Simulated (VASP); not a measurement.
Set up this calculation in VASP 6.6.1, as the native input.

| Item | Value |
| --- | --- |
| Task | single point |
| Functional | r2SCAN |
| Potentials or basis | VASP PAW PBE potentials, release 64 (Cd, F) |
| Cutoff | 660 eV |
| k mesh | 4 × 4 × 4 |
| Occupations | gaussian, width 0.01 eV |
| Spin | no spin polarisation |
| Dipole correction | no |
| Further INCAR settings | ALGO = Normal; EDIFF = 1e-06; NBANDS = 20 |

Crystal: CdF2.

```xyz
3
Lattice="0.0000 2.6826 2.6826 2.6826 0.0000 2.6826 2.6826 2.6826 0.0000" Properties=species:S:1:pos:R:3 pbc="T T T"
Cd    0.0000    0.0000    0.0000
F     1.3413    1.3413    1.3413
F     4.0239    4.0239    4.0239
```

The input as run:

POSCAR

```
CdF2
1.0
    0.0000000000      2.6825809990      2.6825809990
    2.6825809990      0.0000000000      2.6825809990
    2.6825809990      2.6825809990      0.0000000000
Cd F
1 2
Direct
    0.0000000000      0.0000000000      0.0000000000
    0.2500000000      0.2500000000      0.2500000000
    0.7500000000      0.7500000000      0.7500000000
```

INCAR.step1

```
SYSTEM = CdF2
PREC = Accurate
ENCUT = 660
ISMEAR = 0
SIGMA = 0.01
LREAL = .FALSE.
LASPH = .TRUE.
NELM = 120
NBANDS = 20
GGA = PE
ALGO = Normal
EDIFF = 1E-5
LWAVE = .TRUE.
LCHARG = .FALSE.
GGA_COMPAT = .FALSE.
```

INCAR.step2

```
SYSTEM = CdF2
PREC = Accurate
ENCUT = 660
EDIFF = 1E-6
ISMEAR = 0
SIGMA = 0.01
LREAL = .FALSE.
LASPH = .TRUE.
NELM = 120
ALGO = Normal
ISIF = 2
LWAVE = .FALSE.
LCHARG = .FALSE.
METAGGA = R2SCAN
LMIXTAU = .TRUE.
NBANDS = 20
ISTART = 1
GGA_COMPAT = .FALSE.
```

KPOINTS

```
Automatic mesh
0
G
  4 4 4
  0 0 0
```

Potentials or basis: VASP PAW PBE potentials, release 64 (Cd, F).

Command:

```sh
$ cat potpaw_PBE.64/Cd/POTCAR potpaw_PBE.64/F/POTCAR > POTCAR
$ cp INCAR.step1 INCAR
$ mpirun -np 1 vasp_std > vasp.out
$ cp INCAR.step2 INCAR
$ mpirun -np 1 vasp_std > vasp.out
```

It gave:

```json
{
  "Pressure": "2.3 GPa",
  "Band gap on the k mesh": "3.80 eV, indirect (least direct gap 4.29 eV)"
}
```

Caveat: the k points lie up to 0.51 Å⁻¹ apart; the PAW data sets were made with another functional, which shifts forces and pressure a little.

Run time: 59 s on 1 thread of Intel Xeon 8259CL, with other jobs on the host, peak memory 0.19 GiB.
